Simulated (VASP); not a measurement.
# W: single point with LDA

Crystal: W.

```
W
1.0
    -1.50535    1.61512    1.61512
     1.61512   -1.50535    1.61512
     1.61512    1.61512   -1.50535
W
1
Direct
  0.00000 0.00000 0.00000
```

| Item | Value |
| --- | --- |
| Program | VASP 6.6.1 |
| Task | single point |
| Functional | LDA |
| Potentials or basis | VASP PAW LDA potentials, release 64 (W_sv) |
| Cutoff | 520 eV |
| k mesh | 20 × 20 × 20 |
| Occupations | gaussian, width 0.15 eV |
| Spin | no spin polarisation |

```
Pressure               : -20.8 GPa
Band gap on the k mesh : zero (bands 7 and 8 overlap by 4.03 eV)
```

Stress tensor (GPa, compression positive):
```
-20.76  -6.04  -6.04
 -6.04 -20.76  -6.04
 -6.04  -6.04 -20.76
```

Levels at points of the mesh, in eV from the Fermi level:
```csv
k point,band 3,band 4,band 5,band 6,band 7,band 8,band 9,band 10,band 11,band 12
"(0.00, 0.00, 0.00)",-37.66,-37.66,-9.26,-1.90,-1.90,-0.13,2.24,2.24,13.88,13.88
"(0.50, 0.00, 0.00)",-38.00,-37.67,-5.98,-3.52,0.14,2.32,3.12,4.83,9.71,11.91
"(0.50, 0.50, 0.00)",-38.25,-37.74,-5.88,-3.33,1.16,1.67,2.30,6.04,10.65,10.97
"(0.50, 0.50, 0.50)",-38.61,-38.38,-5.44,-5.44,3.14,5.41,5.41,7.32,8.27,8.27
```

Wall time 76 s on 1 thread of AMD EPYC 9R45 96-Core Processor (Zen 5) (shared host), peak memory 0.22 GiB.

Caveat: the cell stands under tension; spin-orbit coupling is left out, which moves the levels of the heavy elements.
